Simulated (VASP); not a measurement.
Here is a VASP 6.6.1 calculation.

INCAR

```
PREC     = Accurate       # precision mode
ENCUT    = 400            # plane-wave cutoff, eV
EDIFF    = 1E-6           # SCF threshold, eV
ISMEAR   = -1             # smearing method
SIGMA    = 0.05           # smearing width, eV
LREAL    = False          # projectors in reciprocal space
LASPH    = True           # aspherical terms in the spheres
NELM     = 120            # most SCF steps
ALGO     = Normal         # electronic algorithm
ISIF     = 2              # what is computed and relaxed
LWAVE    = False          # write WAVECAR
LCHARG   = False          # write CHGCAR
GGA      = PE             # functional
NBANDS   = 42             # bands
GGA_COMPAT= False
```

KPOINTS

```
regular mesh
0
Gamma
  2 3 2
```

File POSCAR:

```
RbSnI6
1.0
    0.0568230000      5.8598250000      5.7185080000
    5.7252470000      0.1728700000      5.6024610000
    5.8183490000      5.8368790000      0.0797690000
Sn Rb I
1 1 6
Direct
    0.0001041892      0.9882524077      0.0034176271
    0.7441980343      0.7515471246      0.7721687913
    0.7939819352      0.2381108452      0.2323487578
    0.2378769034      0.7544426566      0.2339939671
    0.2414994776      0.7672687464      0.7434100613
    0.7310085187      0.2640265903      0.7566255409
    0.2316982878      0.2441142921      0.7576337531
    0.7515919197      0.7425215958      0.2713123179
```

Potentials or basis: VASP PAW PBE potentials, release 64 (Sn_d, Rb_sv, I).

Command:

```sh
$ cat potpaw_PBE.64/Sn_d/POTCAR potpaw_PBE.64/Rb_sv/POTCAR potpaw_PBE.64/I/POTCAR > POTCAR
$ mpirun -np 1 vasp_std > vasp.out
```

Task: What does it give for the pressure?

Result: 2.4 GPa.

Task: Estimate the largest force.

Result: 1.494 eV/Å.

Task: Estimate the band gap on the k mesh.

Result: Zero (an odd number of electrons rules out a gap without spin polarisation).

Forces on the atoms (eV/Å):
```
Sn  -0.087 -1.073 -0.358
Rb  -0.020 -0.044  0.028
I    1.083 -0.148 -0.155
I   -0.193  1.481 -0.026
I   -0.638 -0.091 -0.134
I    0.015  0.132 -0.080
I   -0.121 -0.129  1.265
I   -0.038 -0.128 -0.540
```

Caveat: the k points lie up to 0.47 Å⁻¹ apart, too coarse for converged energies and pressures of a metal; spin-orbit coupling is left out, which moves the levels of the heavy elements; an odd number of electrons without spin polarisation forces a metal; a magnetic or distorted state may lie lower.

Cost: the PBE single point behind this (8 atoms in its input) took 3.7 min of wall time on one MPI rank of Intel Xeon 8481C. The host was shared, so the time is rough.
